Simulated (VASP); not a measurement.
A run of VASP 6.6.1:

INCAR

```
PREC = Accurate ; ENCUT = 650
EDIFF = 1E-6 ; ISMEAR = -1
SIGMA = 0.01 ; LREAL = False
LASPH = True ; NELM = 200
ALGO = Normal ; ISIF = 2
LWAVE = False ; LCHARG = True
ISPIN = 2 ; MAGMOM = 0 0 0 -0.01 0 0 0 0 0 0 0 0 0.01 0 0.01 0 0.08 0.2 0.08 0.2 0.12 0.12 0.14 0.1
LORBIT = 11 ; NUPDOWN = 1.0
LMAXMIX = 4 ; GGA = PE
LELF = True ; LVHAR = True
NELECT = 171.0 ; NBANDS = 106
GGA_COMPAT = False
```

File KPOINTS:

```
Automatic mesh
0
Gamma
  1 1 1
```

The input POSCAR:

```
LiHf7O16
1.0
   -0.8929106187      5.2124939765      5.2775973300
    4.2687115496      0.0000000000      5.2725637241
    5.1616221682      5.2124939765     -0.0050336059
Hf Li O
7 1 16
Direct
    0.4441941226      0.2645456629      0.0198050691
    0.9322349471      0.7711094839      0.5132950679
    0.0210210444      0.7744684831      0.9381248267
    0.5090395957      0.2832605065      0.4498511458
    0.0607224216      0.2320187098      0.4879023939
    0.5533728132      0.7332099000      0.9806035907
    0.9857853815      0.2255080203      0.0563221319
    0.5059247524      0.6789048327      0.5417243284
    0.1051169899      0.8599121902      0.6138387930
    0.6492884806      0.3341178941      0.0959847678
    0.1009646690      0.4172619452      0.1353062826
    0.6175149975      0.9319135127      0.6478797553
    0.3516041748      0.6525856224      0.9219788289
    0.8655795871      0.1657628264      0.3839921504
    0.3874206232      0.1132313238      0.3597603356
    0.8947121784      0.5800225566      0.8668247174
    0.3005120303      0.0263709904      0.0510560237
    0.8125657314      0.5274533285      0.5390801603
    0.0487663440      0.1255860239      0.8030987804
    0.5454847003      0.6151127162      0.2920063628
    0.1960265639      0.4768614105      0.4714789772
    0.7008582735      0.9667601551      0.9687936548
    0.4524381191      0.3616814040      0.7116311097
    0.9590197816      0.8756124150      0.1963915288
```

Potentials or basis: VASP PAW PBE potentials, release 64 (Hf_pv, Li_sv, O).

The run is started by

```bash
$ cat potpaw_PBE.64/Hf_pv/POTCAR potpaw_PBE.64/Li_sv/POTCAR potpaw_PBE.64/O/POTCAR > POTCAR
$ mpirun -np 1 vasp_gam > vasp.out
```

Hardware: 1 thread of Intel(R) Xeon(R) Processor (Emerald Rapids), on a shared host.

Question: How long does it take, and how much memory?

Answer: Wall time 4.1 min on 1 thread of Intel(R) Xeon(R) Processor (Emerald Rapids), with other jobs on the host, peak memory 0.7 GiB. Counts: scf iterations 19, k points 1.
